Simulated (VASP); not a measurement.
# BaTiO3 (Pm-3m) in VASP: single point with r2SCAN

Aim: the single point of BaTiO3 with r2SCAN.

All numbers are computed with VASP 6.6.1; they aren't measurements. Logs are shortened: lines on timing, memory, paths and dates and some standing lists are left out, and cuts for length are marked.

### 1 The cell of the first run

Symmetry: Pm-3m, No. 221, cubic system. The conventional cell has a = 4.067 Å, b = 4.067 Å, c = 4.067 Å, α = 90.00°, β = 90.00°, γ = 90.00°. Ba (site symmetry m-3m) has 12 O at 2.88 Å and 8 Ti at 3.52 Å within 3.8 Å. Within 2.7 Å of Ti (site symmetry m-3m) lie 6 O at 2.03 Å. O (site symmetry 4/mmm) has 2 Ti at 2.03 Å within 2.7 Å. O (site symmetry 4/mmm) has 2 Ti at 2.03 Å within 2.7 Å.

### 2 Single point, r2SCAN

File POSCAR:

```
BaTiO3
1.0
   -4.0673626300     -4.0673626300      0.0000000000
   -4.0673626300      4.0673626300      0.0000000000
    0.0000000000      0.0000000000     -4.0673626300
Ba Ti O
2 2 6
Direct
    0.0000000000      0.5000000000      0.5000000000
    0.5000000000      0.0000000000      0.5000000000
    0.0000000000      0.0000000000      0.0000000000
    0.5000000000      0.5000000000      0.0000000000
    0.7500000000      0.7500000000      0.0000000000
    0.2500000000      0.2500000000      0.0000000000
    0.7500000000      0.2500000000      0.0000000000
    0.2500000000      0.7500000000      0.0000000000
    0.0000000000      0.0000000000      0.5000000000
    0.5000000000      0.5000000000      0.5000000000
```

File INCAR.step1:

```
SYSTEM = BaTiO3
PREC = Accurate ; ENCUT = 520
ISMEAR = -1 ; SIGMA = 0.1
LREAL = .False. ; LASPH = .True.
NELM = 80 ; NBANDS = 51
GGA = PE ; ALGO = Normal
EDIFF = 1E-4 ; LWAVE = .True.
LCHARG = .False.
```

File INCAR.step2:

```
SYSTEM = BaTiO3
PREC = Accurate ; ENCUT = 520
EDIFF = 1E-6 ; ISMEAR = -1
SIGMA = 0.1 ; LREAL = .False.
LASPH = .True. ; NELM = 80
ALGO = Normal ; ISIF = 2
LWAVE = .False. ; LCHARG = .True.
METAGGA = R2SCAN ; LMIXTAU = .True.
LELF = .True. ; LVHAR = .True.
NBANDS = 51 ; ISTART = 1
```

File KPOINTS:

```
regular mesh
0
Gamma
  5 5 6
  0 0 0
```

Potentials or basis: VASP PAW PBE potentials, release 64 (Ba_sv, Ti_sv, O).

Command:

```sh
cat potpaw_PBE.64/Ba_sv/POTCAR potpaw_PBE.64/Ti_sv/POTCAR potpaw_PBE.64/O/POTCAR > POTCAR
cp INCAR.step1 INCAR
mpirun -np 1 vasp_std > vasp.out
cp INCAR.step2 INCAR
mpirun -np 1 vasp_std > vasp.out
```

OUTCAR:

```text
SYSTEM = BaTiO3
   PREC = Accurate
   ENCUT = 520
   EDIFF = 1E-6
   ISMEAR = -1
   LREAL = .False.
   LASPH = .True.
   NELM = 80
   ISIF = 2
   METAGGA = R2SCAN
   ISTART = 1

 ion  position               nearest neighbor table
   1  0.000  0.500  0.500-   5 2.88   6 2.88   7 2.88   8 2.88   9 2.88  10 2.88   5 2.88   6 2.88
                             7 2.88   8 2.88   9 2.88  10 2.88   3 3.52   4 3.52   3 3.52   3 3.52
   2  0.500  0.000  0.500-   5 2.88   6 2.88   7 2.88   8 2.88   9 2.88  10 2.88   5 2.88   6 2.88
                             7 2.88   8 2.88  10 2.88   9 2.88   3 3.52   4 3.52   4 3.52   3 3.52
   3  0.000  0.000  0.000-   5 2.03   6 2.03   7 2.03   8 2.03   9 2.03   9 2.03   1 3.52   1 3.52
                             2 3.52   2 3.52   1 3.52   1 3.52   2 3.52   2 3.52
   4  0.500  0.500  0.000-   5 2.03   6 2.03   7 2.03   8 2.03  10 2.03  10 2.03   1 3.52   1 3.52
                             2 3.52   2 3.52   2 3.52   2 3.52   1 3.52   1 3.52
   5  0.750  0.750  0.000-   3 2.03   4 2.03   1 2.88   2 2.88   1 2.88   2 2.88
   6  0.250  0.250  0.000-   3 2.03   4 2.03   1 2.88   2 2.88   1 2.88   2 2.88
   7  0.750  0.250  0.000-   3 2.03   4 2.03   1 2.88   2 2.88   1 2.88   2 2.88
   8  0.250  0.750  0.000-   3 2.03   4 2.03   1 2.88   2 2.88   1 2.88   2 2.88
   9  0.000  0.000  0.500-   3 2.03   3 2.03   1 2.88   2 2.88   1 2.88   2 2.88
  10  0.500  0.500  0.500-   4 2.03   4 2.03   1 2.88   2 2.88   2 2.88   1 2.88

  LATTYP: Found a simple tetragonal cell.
 ALAT       =     5.7521193944
 C/A-ratio  =     0.7071067812

  Lattice vectors:

 A1 = (  -4.0673626300,  -4.0673626300,   0.0000000000)
 A2 = (  -4.0673626300,   4.0673626300,   0.0000000000)
 A3 = (   0.0000000000,   0.0000000000,  -4.0673626300)

Analysis of symmetry for initial positions (statically):
=====================================================================
 Subroutine PRICEL returns following result:

  LATTYP: Found a simple cubic cell.
 ALAT       =     4.0673626300

  Lattice vectors:

 A1 = (   0.0000000000,  -4.0673626300,   0.0000000000)
 A2 = (  -4.0673626300,   0.0000000000,   0.0000000000)
 A3 = (   0.0000000000,   0.0000000000,  -4.0673626300)

   2 primitive cells build up your supercell.

 Routine SETGRP: Setting up the symmetry group for a
 simple tetragonal supercell.

 Subroutine GETGRP returns: Found 16 space group operations
 (whereof 16 operations were pure point group operations)
 out of a pool of 16 trial point group operations.

The static configuration has the point symmetry D_4h.

Analysis of symmetry for dynamics (positions and initial velocities):
=====================================================================
 Subroutine PRICEL returns following result:

  LATTYP: Found a simple cubic cell.
 ALAT       =     4.0673626300

  Lattice vectors:

 A1 = (   0.0000000000,  -4.0673626300,   0.0000000000)
 A2 = (  -4.0673626300,   0.0000000000,   0.0000000000)
 A3 = (   0.0000000000,   0.0000000000,  -4.0673626300)

   2 primitive cells build up your supercell.

 Routine SETGRP: Setting up the symmetry group for a
 simple tetragonal supercell.

 Subroutine GETGRP returns: Found 16 space group operations
 (whereof 16 operations were pure point group operations)
 out of a pool of 16 trial point group operations.

The dynamic configuration has the point symmetry D_4h.

 Subroutine INISYM returns: Found 16 space group operations
 (whereof 16 operations are pure point group operations),
 and found     2 'primitive' translations

----------------------------------------------------------------------------------------

                                     Primitive cell

  volume of cell :      67.2882

  direct lattice vectors                    reciprocal lattice vectors
     0.000000000 -4.067362630  0.000000000     0.000000000 -0.245859563  0.000000000
    -4.067362630  0.000000000  0.000000000    -0.245859563  0.000000000  0.000000000
     0.000000000  0.000000000 -4.067362630     0.000000000  0.000000000 -0.245859563

  length of vectors
     4.067362630  4.067362630  4.067362630     0.245859563  0.245859563  0.245859563

  position of ions in fractional coordinates (direct lattice)
     0.500000000  0.500000000  0.500000000
     0.000000000  0.000000000  0.000000000
     0.000000000  0.500000000  0.000000000
     0.500000000  0.000000000  0.000000000
     0.000000000  0.000000000  0.500000000

  ion indices of the primitive-cell ions
   primitive index   ion index
                 1           1
                 2           3
                 3           5
                 4           7
                 5           9

----------------------------------------------------------------------------------------

 KPOINTS: regular mesh

Automatic generation of k-mesh.
 Grid dimensions read from file:
 generate k-points for:    5    5    6

 Generating k-lattice:

  Cartesian coordinates                     Fractional coordinates (reciprocal lattice)
    -0.024585956 -0.024585956  0.000000000     0.200000000  0.000000000  0.000000000
    -0.024585956  0.024585956  0.000000000     0.000000000  0.200000000  0.000000000
     0.000000000  0.000000000 -0.040976594     0.000000000  0.000000000  0.166666667

  Length of vectors
     0.034769793  0.034769793  0.040976594

  Shift w.r.t. Gamma in fractional coordinates (k-lattice)
     0.000000000  0.000000000  0.000000000

 Subroutine IBZKPT returns following result:
 ===========================================

 Found     24 irreducible k-points:

 Following reciprocal coordinates:
            Coordinates               Weight
  0.000000  0.000000  0.000000      1.000000
  0.200000  0.000000  0.000000      4.000000
  0.400000  0.000000  0.000000      4.000000
  0.200000  0.200000  0.000000      4.000000
  0.400000  0.200000  0.000000      8.000000
  0.400000  0.400000  0.000000      4.000000
[... 16 lines left out ...]
  0.400000  0.200000  0.500000      8.000000
  0.400000  0.400000  0.500000      4.000000
   k-points           NKPTS =     24   k-points in BZ     NKDIM =     24   number of bands    NBANDS=     51
   number of dos      NEDOS =    301   number of ions     NIONS =     10
   total plane-waves  NPLWV =  69120
   dimension x,y,z NGX =    48 NGY =   48 NGZ =   30
   dimension x,y,z NGXF=    96 NGYF=   96 NGZF=   60
   ions per type =               2   2   6
   NGX,Y,Z   is equivalent  to a cutoff of  13.87, 13.87, 12.26 a.u.
   NGXF,Y,Z  is equivalent  to a cutoff of  27.75, 27.75, 24.52 a.u.
 SYSTEM =  BaTiO3
   PREC   = accura    normal or accurate (medium, high low for compatibility)
   ISTART =      1    job   : 0-new  1-cont  2-samecut
   ICHARG =      0    charge: 1-file 2-atom 10-const
   ISPIN  =      1    spin polarized calculation?
   LNONCOLLINEAR =      F non collinear calculations
   LSORBIT =      F    spin-orbit coupling
   LASPH  =      T    aspherical Exc in radial PAW
   ENCUT  =  520.0 eV  38.22 Ry    6.18 a.u.  10.70 10.70  7.56*2*pi/ulx,y,z
   NELM   =     80;   NELMIN=  2; NELMDL=  0     # of ELM steps
   EDIFF  = 0.1E-05   stopping-criterion for ELM
   LREAL  =      F    real-space projection
   EDIFFG = 0.1E-04   stopping-criterion for IOM
   NSW    =      0    number of steps for IOM
   IBRION =     -1    ionic relax: 0-MD 1-quasi-New 2-CG
   NFREE  =      0    steps in history (QN), initial steepest desc. (CG)
   ISIF   =      2    stress and relaxation
   ISYM   =      2    0-nonsym 1-usesym 2-fastsym
   POTIM  = 0.5000    time-step for ionic-motion
   TEBEG  =    0.0;   TEEND  =   0.0 temperature during run
   PSTRESS=    0.0 pullay stress
   NELECT =      80.0000    total number of electrons
   NUPDOWN=      -1.0000    fix difference up-down
   EMIN   =  10.00;   EMAX   =-10.00  energy-range for DOS
   EFERMI =   0.00;   METHOD = LEGACY
   ISMEAR =    -1;   SIGMA  =   0.10  broadening in eV -4-tet -1-fermi 0-gaus
   EFERMI_NEDOS =   21; number of points for ismear=-14 and -15
   IALGO  =     38    algorithm
   IMIX   =      4    mixing-type and parameters
     AMIX     =   0.40;   BMIX     =  1.00
     AMIX_MAG =   1.60;   BMIX_MAG =  1.00
  volume/ion in A,a.u.               =      13.46        90.82
  Fermi-wavevector in a.u.,A,eV,Ry     =   1.376518  2.601242 25.780348  1.894802
  Thomas-Fermi vector in A             =   2.501755
   LORBIT       =      0    0 simple, 1 ext, 2 COOP (PROOUT), +10 PAW based schemes
   METAGGA = R2SCAN    functional components
   LHFCALC =     F    Hartree Fock is set to
   AEXX    =    0.0000 exact exchange contribution
   IVDW    =     0    specifies the selected vdW correction
   LEPSILON=     F    determine dielectric tensor
   LRPA    =     F    only Hartree local field effects (RPA)
 non-spin polarized calculation
  energy-cutoff  :      520.00
  volume of cell :      134.58
 maximum number of plane-waves:      3656
 NGX is ok and might be reduce to    48

 number of electron      80.0000012 magnetization

 Free energy of the ion-electron system (eV)
  ---------------------------------------------------
  ext. energy  EPLUGINS =         0.00000000
  ---------------------------------------------------
  free energy    TOTEN  =      -148.34584289 eV

  energy without entropy =     -148.34581767  energy(sigma->0) =     -148.34583028

 E-fermi :   4.2192     XC(G=0): -11.6472

 val. band max:        3.1679033286   @ k =   0.0000   0.0000   0.5000
 cond. band min:       5.1858409455   @ k =   0.0000   0.0000   0.0000
 fundamental gap:      2.0179376169
 Fermi energy:         4.2191798688

 k-point     1 :       0.0000    0.0000    0.0000
  band No.  band energies     occupation
      1     -55.9367      2.00000
      2     -55.9350      2.00000
      3     -31.1099      2.00000
      4     -31.1099      2.00000
      5     -31.0682      2.00000
      6     -31.0673      2.00000
[... 43 lines left out ...]
     50       8.7049      0.00000
     51       8.7050      0.00000
[... 1240 lines left out ...]
     50      10.7278      0.00000
     51      11.2998      0.00000

------------------------ aborting loop because EDIFF is reached ----------------------------------------

  FORCE on cell =-STRESS in cart. coord.  units (eV):
  Direction    XX          YY          ZZ          XY          YZ          ZX
  --------------------------------------------------------------------------------------
  -------------------------------------------------------------------------------------
  Total       -5.9451948     -5.9451948     -5.9535648      0.0000000     -0.0000000      0.0000000
  in kB      -70.7795826    -70.7795826    -70.8792299      0.0000000     -0.0000000      0.0000000
  external PRESSURE =     -70.8127983 kB  Pullay stress =       0.0000000 kB

 VOLUME and BASIS-vectors are now :
 -----------------------------------------------------------------------------
  energy-cutoff  :      520.00
  volume of cell :      134.58
      direct lattice vectors                 reciprocal lattice vectors
    -4.067362630 -4.067362630  0.000000000    -0.122929782 -0.122929782  0.000000000
    -4.067362630  4.067362630  0.000000000    -0.122929782  0.122929782  0.000000000
     0.000000000  0.000000000 -4.067362630     0.000000000  0.000000000 -0.245859563

 POSITION                                       TOTAL-FORCE (eV/Angst)
 -----------------------------------------------------------------------------------
     -2.03368      2.03368     -2.03368         0.000000     -0.000000     -0.000000
     -2.03368     -2.03368     -2.03368         0.000000     -0.000000     -0.000000
      0.00000      0.00000      0.00000        -0.000000      0.000000     -0.000000
     -4.06736      0.00000      0.00000        -0.000000      0.000000      0.000000
     -6.10104      0.00000      0.00000         0.000000     -0.000000      0.000000
     -2.03368      0.00000      0.00000         0.000000      0.000000     -0.000000
     -4.06736     -2.03368      0.00000        -0.000000     -0.000000     -0.000000
     -4.06736      2.03368      0.00000         0.000000     -0.000000     -0.000000
      0.00000      0.00000     -2.03368         0.000000     -0.000000     -0.000000
     -4.06736      0.00000     -2.03368         0.000000     -0.000000      0.000000
 -----------------------------------------------------------------------------------
    total drift:                                0.000000     -0.000000      0.000000

  FREE ENERGIE OF THE ION-ELECTRON SYSTEM (eV)
  ---------------------------------------------------
  free  energy   TOTEN  =      -148.3458428861 eV

  energy  without entropy=     -148.3458176668  energy(sigma->0) =     -148.34583028
```

It took 4.9 min on 1 thread of Intel Xeon 6975P-C (Granite Rapids), shared host; peak memory 0.36 GiB.

What came out:

| Property | Result |
| --- | --- |
| Free energy | -148.3458 eV |
| Pressure | -7.1 GPa |
| Band gap on the k mesh | 2.02 eV |

Levels at points of the mesh, in eV from the valence-band top:
```csv
k point,band 38,band 39,band 40,band 41,band 42,band 43
"(0.00, 0.00, 0.00)",-0.20,-0.20,-0.08,2.02,2.02,2.02
"(0.00, 0.00, 0.50)",0.00,0.00,0.00,2.15,3.59,3.59
```

Caveat: the cell stands under tension; the PAW data sets were made with another functional, which shifts forces and pressure a little; spin-orbit coupling is left out, which moves the levels of the heavy elements. A k mesh can miss the band edges.
